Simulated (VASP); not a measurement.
Set up this calculation in VASP 6.6.1, as the native input.

* Task: relaxation of cell and atoms
* Functional: PBE
* Potentials or basis: VASP PAW PBE potentials, release 64 (Zr_sv)
* Cutoff: 600 eV
* k mesh: 12 × 12 × 20
* Occupations: gaussian, width 0.1 eV
* Spin: no spin polarisation
* Dipole correction: no
* Further INCAR settings: ALGO = Fast; EDIFF = 1e-07; IBRION = 2; EDIFFG = -0.01; NSW = 100; ISIF = 3

The structure of Zr lies in POSCAR:

```
Zr
1.0
    5.1648038211      0.0000000000      0.0000000000
   -2.5824019105      4.4728513146      0.0000000000
    0.0000000000      0.0000000000      2.7442194299
Zr
2
Direct
    0.3333333333      0.6666666667      0.0000000000
    0.6666666667      0.3333333333      0.0000000000
```

This isn't the form of Zr at room conditions, which is hcp.

One way to write it, as run:

INCAR

```
SYSTEM = Zr
PREC     = Accurate       ! precision mode
ENCUT    = 600            ! plane-wave cutoff, eV
EDIFF    = 1E-7           ! SCF threshold, eV
ISMEAR   = 0              ! smearing method
SIGMA    = 0.1            ! smearing width, eV
LREAL    = .FALSE.        ! projectors in reciprocal space
LASPH    = .TRUE.         ! aspherical terms in the spheres
NELM     = 100            ! most SCF steps
ALGO     = Fast           ! electronic algorithm
ISIF     = 3              ! what is computed and relaxed
LWAVE    = .FALSE.        ! write WAVECAR
LCHARG   = .FALSE.        ! write CHGCAR
GGA      = PE             ! functional
IBRION   = 2              ! ionic algorithm
NSW      = 100            ! ionic steps
EDIFFG   = -0.01          ! ionic threshold
```

KPOINTS

```
regular mesh
0
G
  12 12 20
  0 0 0
```

Potentials or basis: VASP PAW PBE potentials, release 64 (Zr_sv).

Command:

```sh
$ cat potpaw_PBE.64/Zr_sv/POTCAR > POTCAR
$ mpirun -np 1 vasp_std > vasp.out
```

Results of the run:

| Quantity | Value |
| --- | --- |
| Relaxed volume | 31.74 Å³/atom |
| Relaxed cell | a = 5.166 Å, b = 5.166 Å, c = 2.746 Å, α = 90.00°, β = 90.00°, γ = 120.00° |
| Space group after relaxing (to 0.1 Å) | P6/mmm (No. 191) |
| Energy gained by relaxing | 0.0 meV/atom |
| Ionic steps | 3 |
| Pressure after relaxing | 0.0 GPa |
| Band gap on the k mesh | zero (bands 12 and 13 overlap by 1.48 eV) |

Run time: 12 min on 1 thread of Intel(R) Xeon(R) Platinum 8488C (Sapphire Rapids) (shared host), peak memory 0.37 GiB.
